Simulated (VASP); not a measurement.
A run of VASP 6.6.1 is set up as follows.

The input INCAR:

```
PREC = Accurate
ENCUT = 600
EDIFF = 1E-7
ISMEAR = 0
SIGMA = 0.1
LREAL = F
LASPH = T
NELM = 60
ALGO = Normal
ISIF = 3
LWAVE = F
LCHARG = F
GGA = PE
IBRION = 2
NSW = 100
EDIFFG = -0.01
```

The input KPOINTS:

```
Automatic mesh
0
Gamma
  10 10 4
```

POSCAR

```
Cd3SnO
1.0
    3.1439498053      0.0000000000      0.0000000000
    0.0000000000      3.1439498053      0.0000000000
    0.0000000000      0.0000000000     10.5936348259
Cd Sn O
3 1 1
Direct
    0.0000000000      0.0000000000      0.1964473312
    0.5000000000      0.5000000000      0.9807957525
    0.5000000000      0.5000000000      0.4173374967
    0.0000000000      0.0000000000      0.7100014682
    0.0000000000      0.0000000000      0.5070760513
```

Potentials or basis: VASP PAW PBE potentials, release 64 (Cd, Sn_d, O).

Run with:

```bash
$ cat potpaw_PBE.64/Cd/POTCAR potpaw_PBE.64/Sn_d/POTCAR potpaw_PBE.64/O/POTCAR > POTCAR
$ mpirun -np 1 vasp_std > vasp.out
```

(1) What does it give for the space group after relaxing (to 0.1 Å)?

(2) What does it give for the relaxed volume?

(3) Estimate the relaxed cell.

## Answers

(1) P4mm (No. 99).

(2) 20.93 Å³/atom.

(3) a = 3.164 Å, b = 3.164 Å, c = 10.452 Å, α = 90.00°, β = 90.00°, γ = 90.00°.

The PBE cell relaxation behind this (5 atoms in its input) took 44 min of wall time on one MPI rank of Intel Xeon 6975P-C. The host was shared with other jobs.
